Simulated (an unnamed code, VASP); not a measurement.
## Si3N4: VASP beside the unnamed code

```
Si N
1.0
     0.00000    3.89372    3.89372
     3.89372    0.00000    3.89372
     3.89372    3.89372    0.00000
Si N
6 8
Cartesian
  2.9203 2.9203 4.8671
  2.9203 4.8671 2.9203
  4.8671 2.9203 2.9203
  4.8671 4.8671 4.8671
  1.9469 1.9469 1.9469
  0.0000 0.0000 0.0000
  6.7561 6.7561 6.7561
  2.9782 4.8092 4.8092
  4.8092 4.8092 2.9782
  4.8092 2.9782 4.8092
  4.9251 4.9251 6.7561
  4.9251 6.7561 4.9251
  2.9782 2.9782 2.9782
  6.7561 4.9251 4.9251
```

Alike in both runs: task single point; functional LDA; k mesh 4 × 4 × 4; occupations gaussian, width 0.1 eV; no spin polarisation.

```csv
,VASP,unnamed code
version,VASP 6.6.1,unnamed code
potentials or method,"VASP PAW LDA potentials, release 64 (Si, N), cutoff 600 eV","scalar-relativistic, plane waves, PAW"
valence electrons in the cell,64,64
```

VASP gave:

- gap on the k mesh at the Fermi level (eV): 3.22
- least direct gap on the mesh (eV): 3.24
- pressure (GPa): -10.7
- rms of the force components (eV/Å): 0.049

Problem. Which values does the unnamed code return?

Solution. gap on the k mesh at the Fermi level (eV): 3.23; least direct gap on the mesh (eV): 3.25; pressure (GPa): -11.3; rms of the force components (eV/Å): 0.055.

LDA's correlation is that of Perdew and Zunger in VASP and of Perdew and Wang (1992) in the unnamed code. Atom by atom the forces differ by 0.006 eV/Å (rms over components).

How long it took:

|  | VASP | unnamed code |
| --- | --- | --- |
| wall time | not given | 0.85 s |
| run on | 1 core | 8 threads |
| processor | Intel Xeon 8259CL | Intel Xeon Platinum 8488C (Sapphire Rapids) |
| launch command | `mpirun -np 1 vasp_std > vasp.out` | `dft run input.yaml --threads 8 --pin off --max-ram 22528MiB --backend cpu --events-out ev --progress --plain --runs-dir out` |

Each time is that of a single run on a shared host, so it is rough. A time includes anything else that the run computed. The unnamed code was a development build. These times show the scale of the cost.
